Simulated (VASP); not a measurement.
## Si3Ge2: single point with PBE

Si3Ge2:

```
Si Ge
1.0
     2.73573   -3.88262    0.00000
     2.73573    3.88262    0.00000
     0.00000    0.00000    5.50273
Si Ge
3 2
Direct
  0.00000 0.50000 0.50000
  0.50000 0.00000 0.50000
  0.50000 0.50000 0.50000
  0.00000 0.00000 0.76167
  0.00000 0.00000 0.23833
```

The cell was generated, and may not be a known phase.

* Program: VASP 6.6.1
* Task: single point
* Functional: PBE
* Potentials or basis: VASP PAW PBE potentials, release 64 (Si, Ge_d)
* Cutoff: 500 eV
* k mesh: 5 × 5 × 3
* Occupations: gaussian, width 0.2 eV
* Spin: no spin polarisation
* Dipole correction: no
* Further INCAR settings: ALGO = Normal; EDIFF = 1e-06; NBANDS = 28

```json
{
  "Pressure": "-0.1 GPa",
  "Largest force": "0.029 eV/Å",
  "Band gap on the k mesh": "zero (bands 20 and 21 overlap by 1.50 eV)"
}
```

Forces in eV/Å, atoms in the order of the input:
```
Si   0.000  0.000  0.000
Si   0.000  0.000  0.000
Si   0.000  0.000  0.000
Ge   0.000  0.000 -0.029
Ge   0.000  0.000  0.029
```

Stress tensor (GPa, compression positive):
```
 0.47  0.00  0.00
 0.00 -0.76  0.00
 0.00  0.00 -0.10
```

Levels at points of the mesh, in eV from the Fermi level:
```
           k point  band 16  band 17  band 18  band 19  band 20  band 21  band 22  band 23  band 24  band 25
(0.00, 0.00, 0.00)    -5.16    -3.93    -3.80    -1.85    -0.26     0.81     1.02     1.43     2.25     3.64
```

It took 54 s on 1 thread of Intel Xeon 8481C (shared host), peak memory 0.23 GiB.

Caveat: the k points lie up to 0.38 Å⁻¹ apart, too coarse for converged energies and pressures of a metal.
